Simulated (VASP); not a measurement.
BN, 4 atoms in the cell. Symmetry: P6_3mc, No. 186, hexagonal system. Conventional cell: a = 2.375 Å, b = 2.375 Å, c = 4.715 Å, α = 90.00°, β = 90.00°, γ = 120.00°. B (site symmetry 3m) has 4 N at 1.51 to 1.72 Å within 2.0 Å. N (site symmetry 3m) has 4 B at 1.51 to 1.72 Å within 2.0 Å.  This cell differs from its parent crystal: atoms shifted along a free coordinate, c/a of the conventional cell at fixed volume 1.9856.

```yaml
Program: VASP 6.6.1
Task: single point
Functional: LDA
Potentials_or_basis: VASP PAW LDA potentials, release 64 (B, N)
Cutoff: 600 eV
k_mesh: 12 × 12 × 6
Occupations: gaussian, width 0.05 eV
Spin: no spin polarisation
Dipole_correction: no
Further_INCAR_settings: ALGO = Normal; EDIFF = 1e-06; NBANDS = 16
```

Potentials or basis: VASP PAW LDA potentials, release 64 (B, N).

Run with:

```bash
$ cat potpaw_LDA.64/B/POTCAR potpaw_LDA.64/N/POTCAR > POTCAR
$ mpirun -np 1 vasp_std > vasp.out
```

Hardware: 1 thread of Intel Xeon 8481C (shared host).

Task: How long does it take, and how much memory?

Result: Run time: 23 s on 1 thread of Intel Xeon 8481C, on a shared host, peak memory 0.14 GiB. Counts: scf iterations 13, k points 76.
